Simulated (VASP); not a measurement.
## LaBi: single point with LDA

LaBi:

```
La Bi
1.0
     3.94573    0.00000    0.00000
     0.00000    3.94573    0.00000
     0.00000    0.00000    3.94573
La Bi
1 1
Cartesian
  0.0000 0.0000 0.0000
  1.9729 1.9729 1.9729
```

```yaml
Program: VASP 6.6.1
Task: single point
Functional: LDA
Potentials_or_basis: VASP PAW LDA potentials, release 64 (La, Bi_d)
Cutoff: 500 eV
k_mesh: 6 × 6 × 6
Occupations: fermi-dirac, width 0.02 eV
Spin: no spin polarisation
Dipole_correction: no
Further_INCAR_settings: ALGO = Normal; EDIFF = 1e-06; NBANDS = 20
```

```yaml
Pressure: 0.0 GPa
Band_gap_on_the_k_mesh: zero (bands 13 and 14 overlap by 0.69 eV)
```

Levels at points of the mesh, in eV from the Fermi level:
```csv
k point,band 11,band 12,band 13,band 14,band 15,band 16
"(0.00, 0.00, 0.00)",-0.76,-0.76,0.31,0.31,0.31,1.65
"(0.50, 0.00, 0.00)",-4.33,-0.77,-0.77,-0.20,1.33,1.57
"(0.50, 0.50, 0.00)",-2.13,-2.13,-0.31,0.64,1.59,1.59
"(0.50, 0.50, 0.50)",-3.75,-3.75,-3.75,1.67,1.67,1.67
```

Run time: 24 s on 1 thread of Intel Xeon 8481C, with other jobs on the host, peak memory 0.17 GiB.

Caveat: the structure was generated, so it needn't be the stable form of LaBi; spin-orbit coupling is left out, which moves the levels of the heavy elements.
